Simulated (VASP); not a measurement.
# NiO2 (P-3m1) in VASP: further runs

NiO2 is run at these levels: PBEsol; tasks: single point.

Everything below comes from runs of VASP 6.6.1. Logs are shortened: lines on timing, memory, paths and dates and some standing lists are left out, and cuts for length are marked.

### Step 1. The cell of the first run

It takes space group P-3m1 (No. 164, trigonal). Conventional cell: a = 2.799 Å, b = 2.799 Å, c = 4.618 Å, α = 90.00°, β = 90.00°, γ = 120.00°. Within 2.5 Å of Ni (site symmetry -3m) lie 6 O at 1.88 Å. Within 2.5 Å of O (site symmetry 3m) lie 3 Ni at 1.88 Å and 3 O at 2.50 Å.

### Step 2. Single point, PBEsol, collinear spin, ferromagnetic start

File INCAR:

```
ALGO = Normal
EDIFF = 1E-6
ENCUT = 700
GGA = PS
GGA_COMPAT = F
ISIF = 2
ISMEAR = -1
ISPIN = 2
LASPH = T
LCHARG = F
LMAXMIX = 4
LORBIT = 11
LREAL = F
LWAVE = F
MAGMOM = 1 0 0
NBANDS = 26
NELM = 200
PREC = Accurate
SIGMA = 0.05
```

File KPOINTS:

```
k-points
0
Gamma
  11 11 6
```

File POSCAR:

```
NiO2
1.0
    2.7987818650      0.0000000000      0.0000000000
   -1.3993909325      2.4238161948      0.0000000000
    0.0000000000      0.0000000000      4.6182730000
Ni O
1 2
Direct
    0.0000000000      0.0000000000      0.5000000000
    0.3333333333      0.6666666667      0.2939610000
    0.6666666667      0.3333333333      0.7060390000
```

Potentials or basis: VASP PAW PBE potentials, release 64 (Ni_sv_GW, O).

On the command line:

```console
$ cat potpaw_PBE.64/Ni_sv_GW/POTCAR potpaw_PBE.64/O/POTCAR > POTCAR
$ mpirun -np 1 vasp_std > vasp.out
```

OUTCAR:

```text
EDIFF = 1E-6
   ENCUT = 700
   GGA = PS
   ISIF = 2
   ISMEAR = -1
   ISPIN = 2
   LASPH = T
   LORBIT = 11
   LREAL = F
   NELM = 200
   PREC = Accurate

 ion  position               nearest neighbor table
   1  0.000  0.000  0.500-   2 1.88   3 1.88   3 1.88   2 1.88   3 1.88   2 1.88
   2  0.333  0.667  0.294-   1 1.88   1 1.88   1 1.88
   3  0.667  0.333  0.706-   1 1.88   1 1.88   1 1.88

  LATTYP: Found a hexagonal cell.
 ALAT       =     2.7987818650
 C/A-ratio  =     1.6501010878

  Lattice vectors:

 A1 = (   2.7987818650,   0.0000000000,   0.0000000000)
 A2 = (  -1.3993909325,   2.4238161948,   0.0000000000)
 A3 = (   0.0000000000,   0.0000000000,   4.6182730000)

Analysis of symmetry for initial positions (statically):
=====================================================================
 Subroutine PRICEL returns:
 Original cell was already a primitive cell.

 Routine SETGRP: Setting up the symmetry group for a
 hexagonal supercell.

 Subroutine GETGRP returns: Found 12 space group operations
 (whereof 12 operations were pure point group operations)
 out of a pool of 24 trial point group operations.

The static configuration has the point symmetry D_3d.

Analysis of symmetry for dynamics (positions and initial velocities):
=====================================================================
 Subroutine PRICEL returns:
 Original cell was already a primitive cell.

 Routine SETGRP: Setting up the symmetry group for a
 hexagonal supercell.

 Subroutine GETGRP returns: Found 12 space group operations
 (whereof 12 operations were pure point group operations)
 out of a pool of 24 trial point group operations.

The dynamic configuration has the point symmetry D_3d.

Analysis of structural, dynamic, and magnetic symmetry:
=====================================================================
 Subroutine PRICEL returns:
 Original cell was already a primitive cell.

 Routine SETGRP: Setting up the symmetry group for a
 hexagonal supercell.

 Subroutine GETGRP returns: Found 12 space group operations
 (whereof 12 operations were pure point group operations)
 out of a pool of 24 trial point group operations.

The overall configuration has the point symmetry D_3d.

 Subroutine INISYM returns: Found 12 space group operations
 (whereof 12 operations are pure point group operations),
 and found     1 'primitive' translations

----------------------------------------------------------------------------------------

                                     Primitive cell

  volume of cell :      31.3291

  direct lattice vectors                    reciprocal lattice vectors
     2.798781865  0.000000000  0.000000000     0.357298299  0.206286269  0.000000000
    -1.399390933  2.423816195  0.000000000     0.000000000  0.412572538  0.000000000
     0.000000000  0.000000000  4.618273000     0.000000000  0.000000000  0.216531158

  length of vectors
     2.798781865  2.798781865  4.618273000     0.412572538  0.412572538  0.216531158

  position of ions in fractional coordinates (direct lattice)
     0.000000000  0.000000000  0.500000000
     0.333333333  0.666666667  0.293961000
     0.666666667  0.333333333  0.706039000

  ion indices of the primitive-cell ions
   primitive index   ion index
                 1           1
                 2           2
                 3           3

----------------------------------------------------------------------------------------

 KPOINTS: k-points

Automatic generation of k-mesh.
 Grid dimensions read from file:
 generate k-points for:   11   11    6

 Generating k-lattice:

  Cartesian coordinates                     Fractional coordinates (reciprocal lattice)
     0.032481664  0.018753297  0.000000000     0.090909091  0.000000000  0.000000000
     0.000000000  0.037506594  0.000000000     0.000000000  0.090909091  0.000000000
     0.000000000  0.000000000  0.036088526     0.000000000  0.000000000  0.166666667

  Length of vectors
     0.037506594  0.037506594  0.036088526

  Shift w.r.t. Gamma in fractional coordinates (k-lattice)
     0.000000000  0.000000000  0.000000000

 Subroutine IBZKPT returns following result:
 ===========================================

 Found     84 irreducible k-points:

 Following reciprocal coordinates:
            Coordinates               Weight
  0.000000  0.000000  0.000000      1.000000
  0.090909  0.000000  0.000000      6.000000
  0.181818  0.000000  0.000000      6.000000
  0.272727  0.000000  0.000000      6.000000
  0.363636  0.000000  0.000000      6.000000
  0.454545  0.000000  0.000000      6.000000
[... 16 lines left out ...]
  0.000000  0.272727  0.166667      6.000000
  0.363636  0.000000  0.166667      6.000000
 [... further k-points ...]
   k-points           NKPTS =     84   k-points in BZ     NKDIM =     84   number of bands    NBANDS=     26
   number of dos      NEDOS =    301   number of ions     NIONS =      3
   total plane-waves  NPLWV =  23040
   dimension x,y,z NGX =    24 NGY =   24 NGZ =   40
   dimension x,y,z NGXF=    48 NGYF=   48 NGZF=   80
   ions per type =               1   2
   NGX,Y,Z   is equivalent  to a cutoff of  14.26, 14.26, 14.40 a.u.
   NGXF,Y,Z  is equivalent  to a cutoff of  28.51, 28.51, 28.80 a.u.
 SYSTEM =  unknown system
   PREC   = accura    normal or accurate (medium, high low for compatibility)
   ISTART =      0    job   : 0-new  1-cont  2-samecut
   ICHARG =      2    charge: 1-file 2-atom 10-const
   ISPIN  =      2    spin polarized calculation?
   LNONCOLLINEAR =      F non collinear calculations
   LSORBIT =      F    spin-orbit coupling
   LASPH  =      T    aspherical Exc in radial PAW
   ENCUT  =  700.0 eV  51.45 Ry    7.17 a.u.   6.04  6.04  9.96*2*pi/ulx,y,z
   NELM   =    200;   NELMIN=  2; NELMDL= -5     # of ELM steps
   EDIFF  = 0.1E-05   stopping-criterion for ELM
   LREAL  =      F    real-space projection
   EDIFFG = 0.1E-04   stopping-criterion for IOM
   NSW    =      0    number of steps for IOM
   IBRION =     -1    ionic relax: 0-MD 1-quasi-New 2-CG
   NFREE  =      0    steps in history (QN), initial steepest desc. (CG)
   ISIF   =      2    stress and relaxation
   ISYM   =      2    0-nonsym 1-usesym 2-fastsym
   POTIM  = 0.5000    time-step for ionic-motion
   TEBEG  =    0.0;   TEEND  =   0.0 temperature during run
   PSTRESS=    0.0 pullay stress
   NELECT =      30.0000    total number of electrons
   NUPDOWN=      -1.0000    fix difference up-down
   EMIN   =  10.00;   EMAX   =-10.00  energy-range for DOS
   EFERMI =   0.00;   METHOD = LEGACY
   ISMEAR =    -1;   SIGMA  =   0.05  broadening in eV -4-tet -1-fermi 0-gaus
   EFERMI_NEDOS =   21; number of points for ismear=-14 and -15
   IALGO  =     38    algorithm
   IMIX   =      4    mixing-type and parameters
     AMIX     =   0.40;   BMIX     =  1.00
     AMIX_MAG =   1.60;   BMIX_MAG =  1.00
  volume/ion in A,a.u.               =      10.44        70.47
  Fermi-wavevector in a.u.,A,eV,Ry     =   1.613612  3.049285 35.426087  2.603744
  Thomas-Fermi vector in A             =   2.708654
   LORBIT       =     11    0 simple, 1 ext, 2 COOP (PROOUT), +10 PAW based schemes
   GGA     = PS    functional components
   LHFCALC =     F    Hartree Fock is set to
   AEXX    =    0.0000 exact exchange contribution
   IVDW    =     0    specifies the selected vdW correction
   LEPSILON=     F    determine dielectric tensor
   LRPA    =     F    only Hartree local field effects (RPA)
 spin polarized calculation
  energy-cutoff  :      700.00
  volume of cell :       31.33
 maximum number of plane-waves:      1342
   NGX = 13   NGY = 13   NGZ = 19

 number of electron      30.0000002 magnetization      -0.0000004

 number of electron      30.0000002 magnetization       0.0000006

 Free energy of the ion-electron system (eV)
  ---------------------------------------------------
  ext. energy  EPLUGINS =         0.00000000
  ---------------------------------------------------
  free energy    TOTEN  =       -19.77265670 eV

  energy without entropy =      -19.77264981  energy(sigma->0) =      -19.77265325

 E-fermi :   2.6028     XC(G=0): -11.2531

 val. band max:        2.1324046514   @ k =   0.0909   0.0909   0.5000
 cond. band min:       3.0113150955   @ k =   0.2727   0.0000   0.3333
 fundamental gap:      0.8789104441
 Fermi energy:         2.6027987471

 spin component 1

 k-point     1 :       0.0000    0.0000    0.0000
  band No.  band energies     occupation
      1    -101.7746      1.00000
      2     -62.3436      1.00000
      3     -62.3436      1.00000
      4     -62.0913      1.00000
      5     -17.4733      1.00000
      6     -15.0015      1.00000
[... 18 lines left out ...]
     25      26.3681      0.00000
     26      26.3681      0.00000

 k-point     2 :       0.0909    0.0000    0.0000
  band No.  band energies     occupation
      1    -101.7743      1.00000
      2     -62.3478      1.00000
      3     -62.3446      1.00000
      4     -62.0907      1.00000
      5     -17.3633      1.00000
      6     -15.0084      1.00000
[... 18 lines left out ...]
     25      26.5102      0.00000
     26      27.4720      0.00000

 k-point     3 :       0.1818    0.0000    0.0000
  band No.  band energies     occupation
      1    -101.7733      1.00000
      2     -62.3588      1.00000
      3     -62.3474      1.00000
      4     -62.0890      1.00000
      5     -17.0524      1.00000
      6     -15.0322      1.00000
[... 572 lines left out ...]
 k-point    23 :       0.0000    0.2727    0.1667
  band No.  band energies     occupation
      1    -101.7720      1.00000
      2     -62.3731      1.00000
      3     -62.3508      1.00000
      4     -62.0869      1.00000
      5     -16.5741      1.00000
      6     -15.1164      1.00000
[... 18 lines left out ...]
     25      26.1303      0.00000
     26      26.9754      0.00000

 k-point    24 :       0.3636    0.0000    0.1667
  band No.  band energies     occupation
      1    -101.7709      1.00000
      2     -62.3864      1.00000
      3     -62.3540      1.00000
      4     -62.0850      1.00000
      5     -16.0909      1.00000
      6     -15.1835      1.00000
[... 18 lines left out ...]
     25      26.2477      0.00000
     26      27.3654      0.00000

 [... further k-points ...]

 spin component 2

 k-point     1 :       0.0000    0.0000    0.0000
  band No.  band energies     occupation
      1    -101.7746      1.00000
      2     -62.3436      1.00000
      3     -62.3436      1.00000
      4     -62.0913      1.00000
      5     -17.4733      1.00000
      6     -15.0016      1.00000
[... 18 lines left out ...]
     25      26.3682      0.00000
     26      26.3683      0.00000

 k-point     2 :       0.0909    0.0000    0.0000
  band No.  band energies     occupation
      1    -101.7743      1.00000
      2     -62.3478      1.00000
      3     -62.3446      1.00000
      4     -62.0907      1.00000
      5     -17.3633      1.00000
      6     -15.0084      1.00000
[... 18 lines left out ...]
     25      26.5152      0.00000
     26      27.4518      0.00000

 k-point     3 :       0.1818    0.0000    0.0000
  band No.  band energies     occupation
      1    -101.7733      1.00000
      2     -62.3588      1.00000
      3     -62.3473      1.00000
      4     -62.0890      1.00000
      5     -17.0524      1.00000
      6     -15.0322      1.00000
[... 572 lines left out ...]
 k-point    23 :       0.0000    0.2727    0.1667
  band No.  band energies     occupation
      1    -101.7719      1.00000
      2     -62.3731      1.00000
      3     -62.3508      1.00000
      4     -62.0869      1.00000
      5     -16.5742      1.00000
      6     -15.1164      1.00000
[... 18 lines left out ...]
     25      26.1248      0.00000
     26      26.9048      0.00000

 k-point    24 :       0.3636    0.0000    0.1667
  band No.  band energies     occupation
      1    -101.7708      1.00000
      2     -62.3864      1.00000
      3     -62.3540      1.00000
      4     -62.0850      1.00000
      5     -16.0910      1.00000
      6     -15.1835      1.00000
[... 18 lines left out ...]
     25      26.2478      0.00000
     26      27.3658      0.00000

 [... further k-points ...]

------------------------ aborting loop because EDIFF is reached ----------------------------------------

  FORCE on cell =-STRESS in cart. coord.  units (eV):
  Direction    XX          YY          ZZ          XY          YZ          ZX
  --------------------------------------------------------------------------------------
  -------------------------------------------------------------------------------------
  Total       -0.9203774     -0.9203774     -0.9153938      0.0000000     -0.0000000      0.0000000
  in kB      -47.0682644    -47.0682644    -46.8134034      0.0000000     -0.0000000      0.0000000
  external PRESSURE =     -46.9833107 kB  Pullay stress =       0.0000000 kB

 VOLUME and BASIS-vectors are now :
 -----------------------------------------------------------------------------
  energy-cutoff  :      700.00
  volume of cell :       31.33
      direct lattice vectors                 reciprocal lattice vectors
     2.798781865  0.000000000  0.000000000     0.357298299  0.206286269  0.000000000
    -1.399390933  2.423816195  0.000000000     0.000000000  0.412572538  0.000000000
     0.000000000  0.000000000  4.618273000     0.000000000  0.000000000  0.216531158

 POSITION                                       TOTAL-FORCE (eV/Angst)
 -----------------------------------------------------------------------------------
      0.00000      0.00000      2.30914         0.000000      0.000000      0.000000
     -0.00000      1.61588      1.35759        -0.000000      0.000000      0.435804
      1.39939      0.80794      3.26068         0.000000      0.000000     -0.435804
 -----------------------------------------------------------------------------------
    total drift:                               -0.000000      0.000000      0.000000

  FREE ENERGIE OF THE ION-ELECTRON SYSTEM (eV)
  ---------------------------------------------------
  free  energy   TOTEN  =       -19.7726566965 eV

  energy  without entropy=      -19.7726498059  energy(sigma->0) =      -19.77265325

 total charge

# of ion       s       p       d       f       tot
--------------------------------------------------
    1        2.237   6.462   7.634   0.028  16.361
    2        1.584   3.313   0.000   0.000   4.897
    3        1.584   3.313   0.000   0.000   4.897
--------------------------------------------------
tot          5.404  13.089   7.634   0.028  26.155

 magnetization (x)

# of ion       s       p       d       f       tot
--------------------------------------------------
    1        0.000   0.000  -0.000  -0.000  -0.000
    2        0.000   0.000   0.000   0.000   0.000
    3        0.000   0.000   0.000   0.000   0.000
--------------------------------------------------
tot          0.000   0.000  -0.000  -0.000  -0.000
```

Wall time 3.1 min (1 thread of AMD EPYC 7R43 (Zen 3), shared host); peak memory 0.27 GiB.

Results:

| Item | Value |
| --- | --- |
| Free energy | -19.7727 eV |
| Pressure | -4.7 GPa |
| Largest force | 0.436 eV/Å |
| Band gap on the k mesh | 0.88 eV (least direct gap 1.14 eV) |
| Net moment | 0.00 μB per cell |
| Valence electrons inside the program's atomic spheres | Ni 16.36; O 4.90 |

Forces on the atoms (eV/Å):
```
Ni   0.000  0.000  0.000
O    0.000  0.000  0.436
O    0.000  0.000 -0.436
```

Caveat: the cell stands under tension; the moments typed at the start vanished in this run; the PAW data sets were made with another functional, which shifts forces and pressure a little. A k mesh can miss the band edges.

### Step 3. Single point, PBEsol, collinear spin, ferromagnetic start

This run uses another cell than the first one, of 10.65 Å³/atom.

File INCAR:

```
  PREC = Accurate
  ENCUT = 700
  EDIFF = 1E-6
  ISMEAR = -1
  SIGMA = 0.05
  LREAL = F
  LASPH = T
  NELM = 200
  ALGO = Normal
  ISIF = 2
  LWAVE = F
  LCHARG = F
  ISPIN = 2
  MAGMOM = 1 0 0
  LORBIT = 11
  LMAXMIX = 4
  GGA = PS
  NBANDS = 26
  GGA_COMPAT = F
```

File KPOINTS:

```
Automatic mesh
0
Gamma
  11 11 6
```

File POSCAR:

```
NiO2
1.0
    2.8173173844      0.0000000000      0.0000000000
   -1.4086586922      2.4398684255      0.0000000000
    0.0000000000      0.0000000000      4.6488584807
Ni O
1 2
Direct
    0.0000000000      0.0000000000      0.5000000000
    0.3333333333      0.6666666667      0.2939610000
    0.6666666667      0.3333333333      0.7060390000
```

Potentials or basis: VASP PAW PBE potentials, release 64 (Ni_sv_GW, O).

On the command line:

```console
$ cat potpaw_PBE.64/Ni_sv_GW/POTCAR potpaw_PBE.64/O/POTCAR > POTCAR
$ mpirun -np 1 vasp_std > vasp.out
```

Wall time 3.6 min (1 thread of Intel Xeon Platinum 8259CL at 2.50GHz (Skylake/Cascade Lake), shared host); peak memory 0.31 GiB.

It converged, with:

- Free energy: -19.7507 eV
- Pressure: -8.2 GPa
- Largest force: 0.685 eV/Å
- Band gap on the k mesh: 0.86 eV (least direct gap 1.11 eV)
- Net moment: 0.00 μB per cell
- Valence electrons inside the program's atomic spheres: Ni 16.33; O 4.88

Forces in eV/Å, atoms in the order of the input:
```
Ni   0.000  0.000  0.000
O    0.000  0.000  0.685
O    0.000  0.000 -0.685
```

Stress tensor (GPa, compression positive):
```
-8.72  0.00  0.00
 0.00 -8.72  0.00
 0.00  0.00 -7.10
```

Levels at points of the mesh, in eV from the valence-band top:
Spin up:
```tsv
k point	band 12	band 13	band 14	band 15	band 16	band 17	band 18	band 19
(0.00, 0.00, 0.00)	-1.07	-1.07	-0.74	-0.40	2.13	2.13	7.41	10.80
(0.00, 0.00, 0.50)	-2.00	-1.11	-1.11	-0.11	2.17	2.17	9.42	9.69
```
Spin down:
| k point | band 12 | band 13 | band 14 | band 15 | band 16 | band 17 | band 18 | band 19 |
| --- | --- | --- | --- | --- | --- | --- | --- | --- |
| (0.00, 0.00, 0.00) | -1.07 | -1.07 | -0.74 | -0.40 | 2.13 | 2.13 | 7.41 | 10.80 |
| (0.00, 0.00, 0.50) | -2.00 | -1.11 | -1.11 | -0.11 | 2.17 | 2.17 | 9.42 | 9.69 |

Caveat: the cell stands under tension; the moments typed at the start vanished in this run; the PAW data sets were made with another functional, which shifts forces and pressure a little.

(Part 1 of 2 ends here.)
